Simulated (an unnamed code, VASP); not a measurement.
## Two plane-wave programs on Au

File INCAR:

```
PREC = Accurate
ENCUT = 520
EDIFF = 1E-7
ISMEAR = 0
SIGMA = 0.1
LREAL = False
LASPH = True
NELM = 100
ALGO = Fast
ISIF = 2
LWAVE = False
LCHARG = False
GGA = PE
NBANDS = 18
```

File KPOINTS:

```
regular mesh
0
Gamma
  12 12 6
```

File POSCAR:

```
Au
1.0
    1.3765904572     -2.5578416875     -0.0364534167
    1.4185444578      2.5810074350      0.0013541817
   -0.0608464880      0.0361901094      4.9685663764
Au
2
Direct
    0.6464970626      0.3230456515      0.2532787502
    0.3022856735      0.6592323313      0.7401851646
```

Input for the unnamed code:

```yaml
crystal:
  lattice:
    - [1.3765904572, -2.5578416875, -0.0364534167]
    - [1.4185444578, 2.581007435, 0.0013541817]
    - [-0.060846488, 0.0361901094, 4.9685663764]
  atoms:
    - { symbol: Au, position: [0.6464970626, 0.3230456515, 0.2532787502] }
    - { symbol: Au, position: [0.3022856735, 0.6592323313, 0.7401851646] }
basis:
  ecutwfc: 420
kpoints:
  mp_grid: { grid: [12, 12, 6] }
hamiltonian:
  xc: pbe
scf:
  occupations: { method: gaussian, width: 0.1 }
output:
  forces: true
  stress: true
  eigenvalues: true
```

Change from the starting cell: all atoms moved at random (sigma 0.07 Å), cell strained at random (1 %).

Alike in both runs: task single point; functional PBE; k mesh 12 × 12 × 6; occupations gaussian, width 0.1 eV; no spin polarisation.

```csv
,VASP,unnamed code
version,VASP 6.6.1,unnamed code
potentials or method,"VASP PAW PBE potentials, release 64 (Au)","scalar-relativistic, plane waves, PAW"
plane-wave cutoff (eV),520,420
valence electrons in the cell,22,38
```

The unnamed code gave:

```
gap on the k mesh at the Fermi level (eV)                     : none
pressure (GPa)                                                : 2.4
traceless stress, the component that is largest in VASP (GPa) : 2.54
rms of the force components (eV/Å)                            : 0.245
```

Problem. Estimate VASP's values.

Solution. gap on the k mesh at the Fermi level (eV): none; pressure (GPa): 2.2; traceless stress, the component that is largest in VASP (GPa): 2.51; rms of the force components (eV/Å): 0.244.

Atom by atom the forces differ by 0.002 eV/Å (rms over components). A gap of «none» marks a metal or a gap that the smearing closes. With one functional, cell and mesh, what is left measures potentials, basis and numerics. VASP's potentials hold 22 valence electrons a cell and the unnamed code's 38, so a difference there can come from the potentials and not from the codes.

Neither program's run includes spin-orbit coupling.
